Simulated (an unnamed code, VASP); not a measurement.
# ZrVB in VASP and in the unnamed code

The input POSCAR:

```
ZrVB
1.0
    3.4816720000      0.0000000000      0.0000000000
    0.0000000000      3.4816720000      0.0000000000
    0.0000000000      0.0000000000      6.7956200000
V Zr B
2 2 2
Direct
    0.0000000000      0.0000000000      0.0000000000
    0.5000000000      0.5000000000      0.0000000000
    0.5000000000      0.0000000000      0.6400000000
    0.0000000000      0.5000000000      0.3600000000
    0.5000000000      0.0000000000      0.2550000000
    0.0000000000      0.5000000000      0.7450000000
```

Contents of INCAR.step1:

```
SYSTEM = ZrVB
  PREC = Accurate
  ENCUT = 550
  ISMEAR = -1
  SIGMA = 0.1
  LREAL = .False.
  LASPH = .True.
  NELM = 120
  NBANDS = 37
  GGA = PE
  ALGO = Normal
  EDIFF = 1E-5
  LWAVE = .True.
  LCHARG = .False.
  GGA_COMPAT = .False.
```

The input INCAR.step2:

```
SYSTEM = ZrVB
  PREC = Accurate
  ENCUT = 550
  EDIFF = 1E-6
  ISMEAR = -1
  SIGMA = 0.1
  LREAL = .False.
  LASPH = .True.
  NELM = 120
  ALGO = Normal
  ISIF = 2
  LWAVE = .False.
  LCHARG = .False.
  METAGGA = R2SCAN
  LMIXTAU = .True.
  NBANDS = 37
  ISTART = 1
  GGA_COMPAT = .False.
```

Contents of KPOINTS:

```
regular mesh
0
Gamma
  10 10 5
  0 0 0
```

Input for the unnamed code:

```yaml
crystal:
  lattice:
    - [3.481672, 0.0, 0.0]
    - [0.0, 3.481672, 0.0]
    - [0.0, 0.0, 6.79562]
  atoms:
    - { symbol: V, position: [0.0, 0.0, 0.0] }
    - { symbol: V, position: [0.5, 0.5, 0.0] }
    - { symbol: Zr, position: [0.5, 0.0, 0.64] }
    - { symbol: Zr, position: [0.0, 0.5, 0.36] }
    - { symbol: B, position: [0.5, 0.0, 0.255] }
    - { symbol: B, position: [0.0, 0.5, 0.745] }
  symmetry: { tolerance: 0.0003 }
kpoints:
  mp_grid: { grid: [10, 10, 5], shift: [0, 0, 0] }
  band_path:
    path:
      - [0.0, 0.0, 0.0]
      - [0.0, 0.5, 0.0]
      - [0.5, 0.5, 0.0]
      - [0.0, 0.0, 0.0]
      - [0.0, 0.0, 0.5]
      - [0.0, 0.5, 0.5]
      - [0.5, 0.5, 0.5]
      - [0.0, 0.0, 0.5]
      - [0.0, 0.5, 0.0]
      - [0.0, 0.5, 0.5]
      - [0.5, 0.5, 0.0]
    npoints: 6
magnetization:
  spin_polarized: false
scf:
  occupations: { method: fermi_dirac }
  lower_state_search: "off"
  max_iter: 200
hamiltonian:
  pseudopotentials: { kind: paw }
  xc: r2scan
basis:
  ecutwfc: 500
  fft_grid_basis: typed
output:
  forces: true
  stress: true
  eigenvalues: true
  bader: true
  populations: true
  elf: true
  write_potential: true
  volumetric_format: npy
  dos:
    e_range: [-12, 8]
    de: 0.05
    projected: { site_lists: { B: [B], V: [V], Zr: [Zr] } }
checkpoint:
  read: saved_state
```

Alike in both runs: task single point; functional r2SCAN; k mesh 10 × 10 × 5; no spin polarisation.

|  | VASP | unnamed code |
| --- | --- | --- |
| version | VASP 6.6.1 | unnamed code |
| potentials or method | VASP PAW PBE potentials, release 64 (V_sv, Zr_sv, B) | PAW plane waves |
| plane-wave cutoff (eV) | 550 | 500 |
| occupations | fermi-dirac, width 0.1 eV | fermi-dirac |
| valence electrons in the cell | 56 | 56 |

The unnamed code gave:

| Quantity | Value |
| --- | --- |
| pressure (GPa) | -2.6 |
| traceless stress, the component that is largest in VASP (GPa) | 0.98 |
| rms of the force components (eV/Å) | 0.426 |

Estimate VASP's values.

pressure (GPa): -2.4; traceless stress, the component that is largest in VASP (GPa): 0.90; rms of the force components (eV/Å): 0.421.

VASP's potentials were made for PBE, not for r2SCAN. Atom by atom the forces differ by 0.005 eV/Å (rms over components).
